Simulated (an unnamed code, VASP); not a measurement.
WSe2 in VASP and in the unnamed code

The input INCAR:

```
  PREC = Accurate
  ENCUT = 500
  EDIFF = 1E-6
  ISMEAR = 0
  SIGMA = 0.02
  LREAL = False
  LASPH = True
  NELM = 200
  ALGO = Normal
  ISIF = 2
  LWAVE = False
  LCHARG = True
  ISPIN = 2
  MAGMOM = 2 2 0 0 0 0
  LORBIT = 11
  LMAXMIX = 4
  GGA = PS
  LELF = True
  LVHAR = True
  NBANDS = 39
  GGA_COMPAT = False
```

File KPOINTS:

```
regular mesh
0
Gamma
  8 8 2
```

POSCAR

```
WSe2
1.0
    3.2900000000      0.0000000000      0.0000000000
   -1.6450000000      2.8492235780      0.0000000000
    0.0000000000      0.0000000000     12.9700000000
W Se
2 4
Direct
    0.3333333333      0.6666666667      0.2500000000
    0.6666666667      0.3333333333      0.7500000000
    0.3333333333      0.6666666667      0.6210000000
    0.6666666667      0.3333333333      0.1210000000
    0.3333333333      0.6666666667      0.8790000000
    0.6666666667      0.3333333333      0.3790000000
```

Input for the unnamed code:

```yaml
crystal:
  lattice:
    - [3.29, 0.0, 0.0]
    - [-1.645, 2.849223578, 0.0]
    - [0.0, 0.0, 12.97]
  atoms:
    - { symbol: W, position: [0.3333333333, 0.6666666667, 0.25], spin: 2.0 }
    - { symbol: W, position: [0.6666666667, 0.3333333333, 0.75], spin: 2.0 }
    - { symbol: Se, position: [0.3333333333, 0.6666666667, 0.621] }
    - { symbol: Se, position: [0.6666666667, 0.3333333333, 0.121] }
    - { symbol: Se, position: [0.3333333333, 0.6666666667, 0.879] }
    - { symbol: Se, position: [0.6666666667, 0.3333333333, 0.379] }
magnetization:
  spin_polarized: true
basis:
  ecutwfc: 420
kpoints:
  mp_grid: { grid: [8, 8, 2] }
scf:
  occupations: { method: gaussian, width: 0.02 }
  n_extra_bands: 4
hamiltonian:
  xc: pbesol
  pseudopotentials: { kind: paw, paw: { folder: soft_1 } }
output:
  eigenvalues: true
  forces: true
  stress: true
```

Alike in both runs: task single point; functional PBEsol; k mesh 8 × 8 × 2; occupations gaussian, width 0.02 eV; collinear spin.

|  | VASP | unnamed code |
| --- | --- | --- |
| version | VASP 6.6.1 | unnamed code |
| potentials or method | VASP PAW PBE potentials, release 64 (W_sv, Se) | plane-wave PAW, scalar-relativistic |
| plane-wave cutoff (eV) | 500 | 420 |
| valence electrons in the cell | 52 | 92 |

```tsv
	VASP	unnamed code	unnamed code less VASP
gap on the k mesh at the Fermi level (eV)	1.05	1.05	+0.006
pressure (GPa)	-0.8	-1.2	-0.41
traceless stress, the component that is largest in VASP (GPa)	0.81	0.72	-0.090
rms of the force components (eV/Å)	0.034	0.061	+0.0278
net moment per atom (μB)	0.00	0.00	0.000
```

VASP's potentials were made for PBE, not for PBEsol, and the unnamed code warns of the same on its side. Atom by atom the forces differ by 0.028 eV/Å (rms over components). VASP's potentials hold 52 valence electrons a cell and the unnamed code's 92, so a difference there can come from the potentials and not from the codes. The unnamed code's warnings: moment headroom below auto, seeded moment not kept.

Neither program's run includes spin-orbit coupling.

Cost of the runs:

|  | VASP | unnamed code |
| --- | --- | --- |
| wall time | not given | 7.2 s |
| run on | 1 core | 4 threads |
| processor | virtual AMD Turin | Intel Xeon at 2.3 GHz |
| launch command | `mpirun -np 1 vasp_std > vasp.out` | `dft run input.yaml --threads 4 --pin off --max-ram 6144MiB --backend cpu --events-out ev --progress --plain --runs-dir out` |

Each time is that of a single run on a host shared with other jobs, which can slow it. A run may also have computed things that aren't shown. The unnamed code was a development build.
